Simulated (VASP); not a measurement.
Se: relaxation of cell and atoms with PBEsol+D3(BJ)

The system is Se.

```
CELL_PARAMETERS angstrom
1.92188 1.10960 0.90767
-1.92188 1.10960 0.90767
0.00000 -2.21920 0.90767
ATOMIC_POSITIONS crystal
Se 0.00000 0.00000 0.00000
```

```json
{"Program": "VASP 6.6.1", "Task": "relaxation of cell and atoms", "Functional": "PBEsol", "Dispersion": "D3(BJ)", "Potentials or basis": "VASP PAW PBE potentials, release 64 (Se)", "Cutoff": "500 eV", "k mesh": "21 × 21 × 21", "Occupations": "gaussian, width 0.1 eV", "Spin": "no spin polarisation", "Target pressure": "125 GPa", "Dipole correction": "no", "Further INCAR settings": "ALGO = Normal; EDIFF = 1e-07; IBRION = 2; EDIFFG = -0.002; NSW = 100; ISIF = 3"}
```

| Quantity | Value |
| --- | --- |
| Relaxed volume | 11.62 Å³/atom |
| Relaxed cell | a = 2.471 Å, b = 2.471 Å, c = 2.471 Å, α = 109.46°, β = 109.46°, γ = 109.46° |
| Space group after relaxing (to 0.1 Å) | Im-3m (No. 229) |
| Energy change on relaxing (the run minimises the enthalpy) | -21.0 meV/atom |
| Ionic steps | 18 |
| Pressure after relaxing | 125.0 GPa |
| Band gap on the k mesh | zero (bands 3 and 4 overlap by 14.58 eV) |
| Dispersion energy per atom | -0.658 eV |

The path:
| step | energy change (eV) | largest force (eV/Å) | pressure (GPa) | volume (Å³) |
| --- | --- | --- | --- | --- |
| 1 | 0.0000 | 0.0000 | 129.15 | 11.61 |
| 2 | -0.3757 | 0.0000 | 106.11 | 12.12 |
| 3 | -0.0863 | 0.0000 | 123.90 | 11.72 |
| 4 | -0.0638 | 0.0000 | 124.70 | 11.69 |
| 5 | -0.0550 | 0.0000 | 125.05 | 11.68 |
| 6 | -0.0368 | 0.0000 | 125.85 | 11.66 |
| 7 | 0.0014 | 0.0000 | 127.49 | 11.61 |
| 8 | -0.0420 | 0.0000 | 124.79 | 11.66 |
| 9 | -0.0562 | 0.0000 | 123.91 | 11.68 |
| 10 | -0.0519 | 0.0000 | 124.18 | 11.67 |
| 11 | -0.0518 | 0.0000 | 124.11 | 11.67 |
| 12 | -0.0508 | 0.0000 | 123.86 | 11.67 |
| 13 | -0.0480 | 0.0000 | 123.37 | 11.66 |
| 14 | -0.0258 | 0.0000 | 124.71 | 11.63 |
| 15 | -0.0398 | 0.0000 | 123.89 | 11.65 |
| 16 | -0.0377 | 0.0000 | 124.01 | 11.64 |
| 17 | 0.0678 | 0.0000 | 130.33 | 11.51 |
| 18 | -0.0210 | 0.0000 | 125.01 | 11.62 |

Final structure:
```cif
data_structure
_symmetry_space_group_name_H-M 'P 1'
_symmetry_Int_Tables_number 1
_cell_length_a 2.4713
_cell_length_b 2.4713
_cell_length_c 2.4713
_cell_angle_alpha 109.462
_cell_angle_beta 109.462
_cell_angle_gamma 109.462
_cell_volume 11.62
loop_
_atom_site_label
_atom_site_type_symbol
_atom_site_fract_x
_atom_site_fract_y
_atom_site_fract_z
_atom_site_occupancy
Se1 Se 0.00000 0.00000 0.00000 1
```

Levels at points of the mesh, in eV from the Fermi level:
```csv
k point,band 1,band 2,band 3,band 4,band 5,band 6
"(0.00, 0.00, 0.00)",-23.28,7.02,7.04,7.04,13.84,13.84
```

It took 16 min on 1 thread of Intel Xeon 8481C, with other jobs on the host, peak memory 0.2 GiB.

Caveat: the cell is relaxed towards a set pressure, so the run minimises the enthalpy, not the energy; the PAW data sets were made with another functional, which shifts forces and pressure a little.
